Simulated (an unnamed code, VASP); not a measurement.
Two plane-wave programs on MgZrH5

```
Mg Zr H
1.0
     3.51706    0.00000    0.00000
     0.00000    3.51706    0.00000
     0.00000    0.00000    4.40464
Mg Zr H
1 1 5
Direct
  0.50000 0.50000 0.00000
  0.00000 0.00000 0.50000
  0.00000 0.50000 0.26471
  0.00000 0.50000 0.73529
  0.50000 0.00000 0.26471
  0.50000 0.00000 0.73529
  0.00000 0.00000 0.00000
```

Change from the starting cell: species swapped into the TlPPt5 type (P4/mmm, No. 123).

Alike in both runs: task single point; functional PBE; k mesh 6 × 6 × 4; occupations gaussian, width 0.1 eV; collinear spin.

|  | VASP | unnamed code |
| --- | --- | --- |
| version | VASP 6.6.1 | unnamed code |
| potentials or method | VASP PAW PBE potentials, release 64 (Mg, Zr_sv, H) | scalar-relativistic, plane waves, PAW |
| plane-wave cutoff (eV) | 520 | 420 |
| valence electrons in the cell | 19 | 27 |

```tsv
	VASP	unnamed code	unnamed code less VASP
gap on the k mesh at the Fermi level (eV)	none	none	-
pressure (GPa)	-0.1	0.1	+0.26
traceless stress, the component that is largest in VASP (GPa)	-0.19	-0.18	+0.004
rms of the force components (eV/Å)	0.004	0.000	-0.0034
net moment per atom (μB)	0.00	0.00	0.000
```

Atom by atom the forces differ by 0.004 eV/Å (rms over components). A gap of «none» marks a metal or a gap that the smearing closes. VASP's potentials hold 19 valence electrons a cell and the unnamed code's 27, so a difference there can come from the potentials and not from the codes. The unnamed code's warnings: seeded moment not kept.

Run times:

|  | VASP | unnamed code |
| --- | --- | --- |
| wall time | not given | 17 s |
| run on | 1 core | 1 thread |
| processor | Intel Xeon 8259CL | Arm Neoverse N1 |
| launch command | `mpirun -np 1 vasp_std > vasp.out` | `dft run input.yaml --threads 1 --pin off --max-ram 2048MiB --backend cpu --events-out ev --progress --plain --runs-dir out` |

Each run was timed once on a host shared with other jobs, which can slow it. A run may also have computed things that aren't shown. The unnamed code was a development build. These times show the scale of the cost.
